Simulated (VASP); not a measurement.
# ZrO2 (P4_2/nmc) in VASP: elastic constants with PBE

Aim: the elastic constants of ZrO2 with PBE.

Program: VASP 6.6.1. These are calculated values, not measurements. Logs are shortened: lines on timing, memory, paths and dates and some standing lists are left out, and cuts for length are marked.

**1. The cell of the first run**

It takes space group P4_2/nmc (No. 137, tetragonal). The conventional cell has a = 3.586 Å, b = 3.586 Å, c = 5.178 Å, α = 90.00°, β = 90.00°, γ = 90.00°. Within 2.7 Å of Zr (site symmetry -4m2) lie 8 O at 2.08 to 2.37 Å. O (site symmetry 2mm) has 4 Zr at 2.08 to 2.37 Å and 6 O at 2.58 to 2.59 Å within 2.7 Å.

**2. Elastic constants, PBE**

Contents of INCAR:

```
ALGO     = Normal         # electronic algorithm
EDIFF    = 1E-8           # SCF threshold, eV
ENCUT    = 600            # plane-wave cutoff, eV
GGA      = PE             # functional
GGA_COMPAT= False        
IBRION   = 6              # ionic algorithm
ISIF     = 3              # what is computed and relaxed
ISMEAR   = 0              # smearing method
KPAR     = 4            
LASPH    = True           # aspherical terms in the spheres
LCHARG   = True           # write CHGCAR
LREAL    = False          # projectors in reciprocal space
LWAVE    = False          # write WAVECAR
NELM     = 120            # most SCF steps
NFREE    = 2            
NSW      = 1              # ionic steps
POTIM    = 0.015          # step
PREC     = Accurate       # precision mode
SIGMA    = 0.01           # smearing width, eV
```

Contents of KPOINTS:

```
k-points
0
Gamma
  6 6 6
```

Contents of POSCAR:

```
ZrO2
1.0
    3.5858644711      0.0000000000      0.0000000000
    0.0000000000      3.5858644711      0.0000000000
    0.0000000000      0.0000000000      5.1775495480
Zr O
2 4
Direct
    0.0000000000      0.0000000000      0.0000000000
    0.5000000000      0.5000000000      0.5000000000
    0.0000000000      0.5000000000      0.2019983766
    0.0000000000      0.5000000000      0.7019983766
    0.5000000000      0.0000000000      0.2980016234
    0.5000000000      0.0000000000      0.7980016234
```

Potentials or basis: VASP PAW PBE potentials, release 64 (Zr_sv, O).

The run is started by

```console
$ cat potpaw_PBE.64/Zr_sv/POTCAR potpaw_PBE.64/O/POTCAR > POTCAR
$ mpirun -np 4 vasp_std > vasp.out
```

OUTCAR:

```text
EDIFF = 1E-8
   ENCUT = 600
   GGA = PE
   IBRION = 6
   ISIF = 3
   ISMEAR = 0
   LASPH = True
   LREAL = False
   NELM = 120
   NFREE = 2
   NSW = 1
   POTIM = 0.015
   PREC = Accurate

 ion  position               nearest neighbor table
   1  0.000  0.000  0.000-   3 2.08   6 2.08   3 2.08   6 2.08   5 2.37   4 2.37   5 2.37   4 2.37
                             2 3.62   2 3.62   2 3.62   2 3.62   2 3.62   2 3.62   2 3.62   2 3.62
   2  0.500  0.500  0.500-   4 2.08   5 2.08   5 2.08   4 2.08   3 2.37   6 2.37   3 2.37   6 2.37
                             1 3.62   1 3.62   1 3.62   1 3.62   1 3.62   1 3.62   1 3.62   1 3.62
   3  0.000  0.500  0.202-   1 2.08   1 2.08   2 2.37   2 2.37
   4  0.000  0.500  0.702-   2 2.08   2 2.08   1 2.37   1 2.37
   5  0.500  0.000  0.298-   2 2.08   2 2.08   1 2.37   1 2.37
   6  0.500  0.000  0.798-   1 2.08   1 2.08   2 2.37   2 2.37

  LATTYP: Found a simple tetragonal cell.
 ALAT       =     3.5858644711
 C/A-ratio  =     1.4438776450

  Lattice vectors:

 A1 = (   3.5858644711,   0.0000000000,   0.0000000000)
 A2 = (   0.0000000000,   3.5858644711,   0.0000000000)
 A3 = (   0.0000000000,   0.0000000000,   5.1775495480)

Analysis of symmetry for initial positions (statically):
=====================================================================
 Subroutine PRICEL returns:
 Original cell was already a primitive cell.

 Routine SETGRP: Setting up the symmetry group for a
 simple tetragonal supercell.

 Subroutine GETGRP returns: Found 16 space group operations
 (whereof  8 operations were pure point group operations)
 out of a pool of 16 trial point group operations.

The static configuration has the point symmetry D_2d.
 The point group associated with its full space group is D_4h.

Analysis of symmetry for dynamics (positions and initial velocities):
=====================================================================
 Subroutine PRICEL returns:
 Original cell was already a primitive cell.

 Routine SETGRP: Setting up the symmetry group for a
 simple tetragonal supercell.

 Subroutine GETGRP returns: Found 16 space group operations
 (whereof  8 operations were pure point group operations)
 out of a pool of 16 trial point group operations.

The dynamic configuration has the point symmetry D_2d.
 The point group associated with its full space group is D_4h.

 Subroutine INISYM returns: Found 16 space group operations
 (whereof  8 operations are pure point group operations),
 and found     1 'primitive' translations

----------------------------------------------------------------------------------------

                                     Primitive cell

  volume of cell :      66.5751

  direct lattice vectors                    reciprocal lattice vectors
     3.585864471  0.000000000  0.000000000     0.278872782  0.000000000  0.000000000
     0.000000000  3.585864471  0.000000000     0.000000000  0.278872782  0.000000000
     0.000000000  0.000000000  5.177549548     0.000000000  0.000000000  0.193141561

  length of vectors
     3.585864471  3.585864471  5.177549548     0.278872782  0.278872782  0.193141561

  position of ions in fractional coordinates (direct lattice)
     0.000000000  0.000000000  0.000000000
     0.500000000  0.500000000  0.500000000
     0.000000000  0.500000000  0.201998377
[... 137 lines left out ...]

  FORCE on cell =-STRESS in cart. coord.  units (eV):
  Direction    XX          YY          ZZ          XY          YZ          ZX
  --------------------------------------------------------------------------------------
  -------------------------------------------------------------------------------------
  Total        2.9749683      2.9749683      2.9368322      0.0000000      0.0000000     -0.0000000
  in kB       71.5947067     71.5947067     70.6769364      0.0000000      0.0000000     -0.0000000
  external PRESSURE =      71.2887832 kB  Pullay stress =       0.0000000 kB
[... 101 lines left out ...]
  FREE ENERGIE OF THE ION-ELECTRON SYSTEM (eV)
  ---------------------------------------------------
  free  energy   TOTEN  =       -57.2218080368 eV

  energy  without entropy=      -57.2218080368  energy(sigma->0) =      -57.22180804

[... ionic steps 4 to 20 ...]

--------------------------------------- Ionic step       21  -------------------------------------------

 number of electron      47.9999992 magnetization

------------------------ aborting loop because EDIFF is reached ----------------------------------------
[... 75 lines left out ...]
--------------------------------------- Ionic step       23  -------------------------------------------

 number of electron      47.9999997 magnetization

 Free energy of the ion-electron system (eV)
  ---------------------------------------------------
  ext. energy  EPLUGINS =         0.00000000
  ---------------------------------------------------
  free energy    TOTEN  =       -57.28706509 eV

  energy without entropy =      -57.28706509  energy(sigma->0) =      -57.28706509

 E-fermi :   6.5857     XC(G=0): -11.7191

 val. band max:        6.4931499937   @ k =   0.1667   0.1667   0.0000
 cond. band min:      10.5633647848   @ k =   0.0000   0.0000   0.0000
 fundamental gap:      4.0702147911
 Fermi energy:         6.5857352116

 k-point     1 :       0.0000    0.0000    0.0000
  band No.  band energies     occupation
      1     -40.8766      2.00000
      2     -40.8092      2.00000
      3     -19.4670      2.00000
      4     -18.9023      2.00000
      5     -18.9009      2.00000
      6     -18.7766      2.00000
[... 733 lines left out ...]
     27      11.5020      0.00000
     28      11.5216      0.00000

 [... further k-points ...]

------------------------ aborting loop because EDIFF is reached ----------------------------------------

  FORCE on cell =-STRESS in cart. coord.  units (eV):
  Direction    XX          YY          ZZ          XY          YZ          ZX
  --------------------------------------------------------------------------------------
  -------------------------------------------------------------------------------------
  Total        2.9115172      3.1504324      3.0595039      0.0000000      0.0000000      0.0000000
  in kB       70.0677121     75.8173738     73.6291163      0.0000000      0.0000000      0.0000000
  external PRESSURE =      73.1714008 kB  Pullay stress =       0.0000000 kB
[... 21 lines left out ...]
  FREE ENERGIE OF THE ION-ELECTRON SYSTEM (eV)
  ---------------------------------------------------
  free  energy   TOTEN  =       -57.2870650946 eV

  energy  without entropy=      -57.2870650946  energy(sigma->0) =      -57.28706509

 INTERNAL STRAIN TENSORS FROM STRAINED CELLS
 ============================================

 INTERNAL STRAIN TENSOR FOR ION    1 for displacements in x,y,z  (eV/Angst):
          X           Y           Z          XY          YZ          ZX
  --------------------------------------------------------------------------------
  x     0.00000     0.00000     0.00000     0.00000     0.00000   -10.59538
  y     0.00000     0.00000    -0.00000     0.00000    10.58843     0.00000
  z   -17.53660    17.53644    -0.00000    -0.00093    -0.00016     0.00001

 INTERNAL STRAIN TENSORS FROM DISPLACED ATOMS
 ============================================

 INTERNAL STRAIN TENSOR FOR ION    1 for displacements in x,y,z  (eV/Angst):
          X           Y           Z          XY          YZ          ZX
  --------------------------------------------------------------------------------
  x     0.00000     0.00000     0.00000     0.00000     0.00000   -10.58159
  y     0.00000     0.00000     0.00000     0.00000    10.58159     0.00000
  z   -17.49522    17.49522     0.00000     0.00000     0.00000     0.00000

 INTERNAL STRAIN TENSOR FOR ION    6 for displacements in x,y,z  (eV/Angst):
          X           Y           Z          XY          YZ          ZX
  --------------------------------------------------------------------------------
  x     0.00000     0.00000     0.00000     0.00000     0.00000     9.08808
  y     0.00000     0.00000     0.00000     0.00000    -3.84975     0.00000
  z    11.36347    -4.41275     7.91785     0.00000     0.00000     0.00000

 Eigenvectors and eigenvalues of the dynamical matrix
 ----------------------------------------------------

   1 f  =   19.496798 THz   122.501993 2PiTHz  650.343167 cm-1    80.632240 meV
             X         Y         Z           dx          dy          dz
      0.000000  0.000000  0.000000    -0.000000    0.000000    0.000000
      1.792932  1.792932  2.588775     0.000000   -0.000000   -0.000000
      0.000000  1.792932  1.045857     0.000000   -0.000000   -0.500000
      0.000000  1.792932  3.634631    -0.000000   -0.000000    0.500000
      1.792932  0.000000  1.542918    -0.000000    0.000000   -0.500000
      1.792932  0.000000  4.131693     0.000000    0.000000    0.500000
[... 145 lines left out ...]
  18 f/i=    0.004110 THz     0.025825 2PiTHz    0.137102 cm-1     0.016999 meV
             X         Y         Z           dx          dy          dz
      0.000000  0.000000  0.000000     0.524698    0.307386    0.000000
      1.792932  1.792932  2.588775     0.524698    0.307386    0.000000
      0.000000  1.792932  1.045857     0.220389    0.128838    0.000000
      0.000000  1.792932  3.634631     0.219923    0.129111    0.000000
      1.792932  0.000000  1.542918     0.220389    0.128838    0.000000
      1.792932  0.000000  4.131693     0.219923    0.129111    0.000000

--------------------------------------------------------------------------------------------------------

 ELASTIC MODULI CONTR FROM IONIC RELAXATION (kBar)
 Direction    XX          YY          ZZ          XY          YZ          ZX
 --------------------------------------------------------------------------------
 XX        -748.4628    253.6671   -563.6424      0.0000      0.0000      0.0000
 YY         253.6671   -748.4628   -563.6424      0.0000      0.0000      0.0000
 ZZ        -563.6424   -563.6424  -1284.1371      0.0000      0.0000      0.0000
 XY           0.0000      0.0000      0.0000      0.0000      0.0000      0.0000
 YZ           0.0000      0.0000      0.0000      0.0000   -580.2406     -0.0000
 ZX           0.0000      0.0000      0.0000      0.0000     -0.0000   -580.2408
 --------------------------------------------------------------------------------

 TOTAL ELASTIC MODULI (kBar)
 Direction    XX          YY          ZZ          XY          YZ          ZX
 --------------------------------------------------------------------------------
 XX        3782.3565   2279.0211    710.4515     -0.0000      0.0000      0.0000
 YY        2279.0211   3782.3565    710.4515      0.0000      0.0000      0.0000
 ZZ         710.4515    710.4515   3181.3703      0.0000      0.0000      0.0000
 XY          -0.0000      0.0000      0.0000   1701.1306      0.0000      0.0000
 YZ           0.0000      0.0000      0.0000      0.0000    370.2397     -0.0000
 ZX           0.0000      0.0000      0.0000      0.0000     -0.0000    370.2397
 --------------------------------------------------------------------------------
```

Run time: 5.8 min. Hardware: 4 MPI ranks of AMD EPYC 9R45 (Zen 5), shared host; peak memory 0.38 GiB.

What came out:

| Property | Result |
| --- | --- |
| Voigt bulk modulus | 209 GPa |
| Highest phonon frequency at Γ, LO-TO splitting left out | 650 cm⁻¹ |

Phonon frequencies in cm⁻¹ (negative: imaginary):
```
              q point                                                        frequencies
(0.000, 0.000, 0.000)  0 0 0 121 121 139 139 283 311 334 442 442 447 447 593 646 646 650
```

Elastic tensor in Voigt notation (GPa, in the Cartesian axes of the cell as first typed):
```
385 235  78   0   0   0
235 385  78   0   0   0
 78  78 325   0   0   0
  0   0   0  37   0   0
  0   0   0   0  37   0
  0   0   0   0   0 170
```

Clamped-ion elastic tensor (GPa):
```
460 210 135   0   0   0
210 460 135   0   0   0
135 135 454   0   0   0
  0   0   0  95   0   0
  0   0   0   0  95   0
  0   0   0   0   0 170
```

Pressure term: the cell is under a pressure of 7.1 GPa, the mean of the first three numbers on OUTCAR's first "in kB" line. By convention, VASP's IBRION = 6 tables give the curvature of the energy in logarithmic strain, while the moduli and stability follow from the slopes of stress against strain. In a stressed cell the two differ by the pressure in the nine constants of the upper-left block (C11, C12, …, C33). So 7.1 GPa was added to those nine, and the others, such as C44, are unchanged. That makes C11 385 GPa in place of 378, and the Voigt bulk modulus 209 GPa in place of 202. The table in the OUTCAR excerpt is as VASP printed it.

Caveat: the cell is under stress, which shifts elastic constants.
